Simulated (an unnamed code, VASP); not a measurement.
## Two plane-wave programs on GaSbH2

INCAR

```
SYSTEM = GaSbH2
PREC = Accurate
ENCUT = 400
EDIFF = 1E-6
ISMEAR = 0
SIGMA = 0.05
LREAL = .False.
LASPH = .True.
NELM = 120
ALGO = Normal
ISIF = 2
LWAVE = .False.
LCHARG = .False.
LDIPOL = .True.
IDIPOL = 3
DIPOL = 0.5 0.5 0.297
GGA = PE
IVDW = 12
NBANDS = 18
GGA_COMPAT = .False.
NELMDL = -8
```

File KPOINTS:

```
Automatic mesh
0
Gamma
  6 6 1
  0 0 0
```

File POSCAR:

```
GaSbH2
1.0
    4.3491655207      0.0000000000      0.0000000000
   -2.1745827604      3.7664878262      0.0000000000
    0.0000000000      0.0000000000     18.7051453226
Ga Sb H
1 1 2
Direct
    0.3333333333      0.6666666667      0.2515428371
    0.6666666667      0.3333333333      0.2138449037
    0.1535913633      0.5767962941      0.3611383502
   -0.1535913633      0.4232037059      0.3611383502
```

Input for the unnamed code:

```yaml
crystal:
  lattice:
    - [4.3491655207, 0.0, 0.0]
    - [-2.1745827604, 3.7664878262, 0.0]
    - [0.0, 0.0, 18.7051453226]
  atoms:
    - { symbol: Ga, position: [0.3333333333, 0.6666666667, 0.2515428371] }
    - { symbol: Sb, position: [0.6666666667, 0.3333333333, 0.2138449037] }
    - { symbol: H, position: [0.1535913633, 0.5767962941, 0.3611383502] }
    - { symbol: H, position: [-0.1535913633, 0.4232037059, 0.3611383502] }
basis:
  ecutwfc: 420
kpoints:
  mp_grid: { grid: [6, 6, 1] }
hamiltonian:
  xc: pbe
  pseudopotentials: { kind: paw, paw: { folder: soft_1 } }
  dispersion: d3bj
scf:
  occupations: { method: gaussian, width: 0.05 }
output:
  forces: true
  eigenvalues: true
efield:
  axis: 3
  dipole_correction: true
  ramp_width: 0.04
```

Alike in both runs: task single point; functional PBE; dispersion D3(BJ); k mesh 6 × 6 × 1; occupations gaussian, width 0.05 eV; no spin polarisation.

```csv
,VASP,unnamed code
version,VASP 6.6.1,unnamed code
potentials or method,"VASP PAW PBE potentials, release 64 (Ga_d, Sb, H), cutoff 400 eV","scalar-relativistic, plane waves, PAW"
valence electrons in the cell,20,30
```

The unnamed code gave:

```
gap on the k mesh at the Fermi level (eV) : 0.59
least direct gap on the mesh (eV)         : 0.65
rms of the force components (eV/Å)        : 1.548
```

**Question.** What did VASP give for the same quantities?

**Answer.** gap on the k mesh at the Fermi level (eV): 0.59; least direct gap on the mesh (eV): 0.63; rms of the force components (eV/Å): 1.550.

Atom by atom the forces differ by 0.006 eV/Å (rms over components). VASP's potentials hold 20 valence electrons a cell and the unnamed code's 30, so a difference there can come from the potentials and not from the codes. The unnamed code's warnings: structure snapped to symmetry.

Spin-orbit coupling is off throughout.

Cost of the runs:

|  | unnamed code | VASP |
| --- | --- | --- |
| wall time | 9.7 s | not given |
| run on | 1 thread | 1 core |
| processor | Arm Neoverse V1 | AMD EPYC 7R13 (Zen 3) |
| launch command | `dft run input.yaml --threads 1 --pin off --max-ram 3072MiB --backend cpu --events-out ev --progress --plain --runs-dir out` | `mpirun -np 1 vasp_std > vasp.out` |

Each time is that of a single run on a host shared with other jobs, which can slow it. A run may also have computed things that aren't shown. The unnamed code was a development build. These times show the scale of the cost.
